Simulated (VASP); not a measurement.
**ZnSe: relaxation of volume and atoms at fixed shape with r2SCAN+U**

The system is ZnSe.

```
Zn Se
1.0
     0.00000    2.83380    2.83380
     2.83380    0.00000    2.83380
     2.83380    2.83380    0.00000
Zn Se
1 1
Cartesian
  0.0000 0.0000 0.0000
  1.4169 1.4169 1.4169
```

```yaml
Program: VASP 6.6.1
Task: relaxation of volume and atoms at fixed shape
Functional: r2SCAN
Potentials_or_basis: VASP PAW PBE potentials, release 64 (Zn, Se)
Cutoff: 550 eV
k_mesh: 3 × 3 × 3
Occupations: gaussian, width 0.01 eV
Spin: no spin polarisation
Hubbard_terms: Zn d U = 4.9 eV, J = 0.9 eV
Dipole_correction: no
LDAUTYPE: 1
Hund's_J: 0.9
Further_INCAR_settings: ALGO = Normal; EDIFF = 1e-07; IBRION = 2; EDIFFG = -0.01; NSW = 80; ISIF = 8
```

```json
{
  "Relaxed volume": "22.87 Å³/atom",
  "Relaxed cell": "a = 4.014 Å, b = 4.014 Å, c = 4.014 Å, α = 60.00°, β = 60.00°, γ = 60.00°",
  "Space group after relaxing (to 0.1 Å)": "F-43m (No. 216)",
  "Energy gained by relaxing": "0.1 meV/atom",
  "Ionic steps": "4",
  "Pressure after relaxing": "0.0 GPa",
  "Band gap on the k mesh": "2.05 eV"
}
```

Step by step:
```tsv
step	energy change (eV)	largest force (eV/Å)	pressure (GPa)	volume (Å³)
1	0.0000	0.0000	0.33	45.51
2	-0.0001	0.0000	-0.10	45.82
3	-0.0001	0.0000	0.10	45.67
4	-0.0001	0.0000	-0.01	45.75
```

Final structure:
```
Zn Se
1.0
     0.00000    2.83865    2.83865
     2.83865    0.00000    2.83865
     2.83865    2.83865    0.00000
Zn Se
1 1
Direct
  0.00000 0.00000 0.00000
  0.25000 0.25000 0.25000
```

Levels at points of the mesh, in eV from the valence-band top:
```
           k point  band 7  band 8  band 9  band 10  band 11  band 12
(0.00, 0.00, 0.00)    0.00    0.00    0.00     2.05     6.50     6.50
```

Eigenvalues of the final occupation matrices:
```csv
site,spin,trace,eigenvalues
site 1 d,1,4.95,0.98 0.98 0.99 0.99 0.99
site 1 d,2,4.95,0.98 0.98 0.99 0.99 0.99
```

Run time: 2.3 min on 1 thread of Intel Xeon 8481C (shared host), peak memory 0.19 GiB.

Caveat: the k points lie up to 0.64 Å⁻¹ apart in the final cell; the PAW data sets were made with another functional, which shifts forces and pressure a little. Zero-point motion and thermal expansion aren't in these numbers.
